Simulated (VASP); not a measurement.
Input of a VASP 6.6.1 run:

The input INCAR:

```
PREC = Accurate
ENCUT = 520
EDIFF = 1E-7
ISMEAR = -1
SIGMA = 0.02
LREAL = Auto
LASPH = True
NELM = 100
ALGO = Normal
ISIF = 2
LWAVE = False
LCHARG = False
GGA = PE
IVDW = 12
IBRION = 2
NSW = 45
EDIFFG = -0.08
```

File KPOINTS:

```
regular mesh
0
Gamma
  2 2 1
```

File POSCAR:

```
C
1.0
    7.3980000000      0.0000000000      0.0000000000
   -3.6990000000      6.4068560000      0.0000000000
    0.0000000000      0.0000000000     12.0000000000
C
18
Direct
    0.0000000000      0.0000000000      0.0833333000
    0.2222222000      0.1111111000      0.0833333000
    0.0000000000      0.3333333000      0.0833333000
    0.2222222000      0.4444444000      0.0833333000
    0.0000000000      0.6666667000      0.0833333000
    0.2222222000      0.7777778000      0.0833333000
    0.3333333000      0.0000000000      0.0833333000
    0.5555556000      0.1111111000      0.0833333000
    0.3333333000      0.3333333000      0.0833333000
    0.5555556000      0.4444444000      0.0833333000
    0.3333333000      0.6666667000      0.0833333000
    0.5555556000      0.7777778000      0.0833333000
    0.6666667000      0.0000000000      0.0833333000
    0.8888889000      0.1111111000      0.0833333000
    0.6666667000      0.3333333000      0.0833333000
    0.8888889000      0.4444444000      0.0833333000
    0.6666667000      0.6666667000      0.0833333000
    0.8888889000      0.7777778000      0.0833333000
```

Potentials or basis: VASP PAW PBE potentials, release 64 (C).

Launch:

```sh
$ cat potpaw_PBE.64/C/POTCAR > POTCAR
$ mpirun -np 1 vasp_std > vasp.out
```

What does it give for the dispersion energy per atom?

-0.089 eV.

Estimate the band gap on the k mesh.

zero (filled and empty bands touch).

Final structure:
```yaml
crystal:
  lattice:
    - [7.39800, 0.00000, 0.00000]
    - [-3.69900, 6.40686, 0.00000]
    - [0.00000, 0.00000, 12.00000]
  atoms:
    - { symbol: C, position: [0.00000, 0.00000, 0.08333] }
    - { symbol: C, position: [0.22222, 0.11111, 0.08333] }
    - { symbol: C, position: [0.00000, 0.33333, 0.08333] }
    - { symbol: C, position: [0.22222, 0.44444, 0.08333] }
    - { symbol: C, position: [0.00000, 0.66667, 0.08333] }
    - { symbol: C, position: [0.22222, 0.77778, 0.08333] }
    - { symbol: C, position: [0.33333, 0.00000, 0.08333] }
    - { symbol: C, position: [0.55556, 0.11111, 0.08333] }
    - { symbol: C, position: [0.33333, 0.33333, 0.08333] }
    - { symbol: C, position: [0.55556, 0.44444, 0.08333] }
    - { symbol: C, position: [0.33333, 0.66667, 0.08333] }
    - { symbol: C, position: [0.55556, 0.77778, 0.08333] }
    - { symbol: C, position: [0.66667, 0.00000, 0.08333] }
    - { symbol: C, position: [0.88889, 0.11111, 0.08333] }
    - { symbol: C, position: [0.66667, 0.33333, 0.08333] }
    - { symbol: C, position: [0.88889, 0.44444, 0.08333] }
    - { symbol: C, position: [0.66667, 0.66667, 0.08333] }
    - { symbol: C, position: [0.88889, 0.77778, 0.08333] }
```

Caveat: the k points lie up to 0.49 Å⁻¹ apart; there is no dipole correction, which matters where the two faces differ.

The PBE+D3(BJ) relaxation behind this (18 atoms in its input) took 1.8 min of wall time on one MPI rank of Intel Xeon 8481C. The host was shared, so the time is rough.
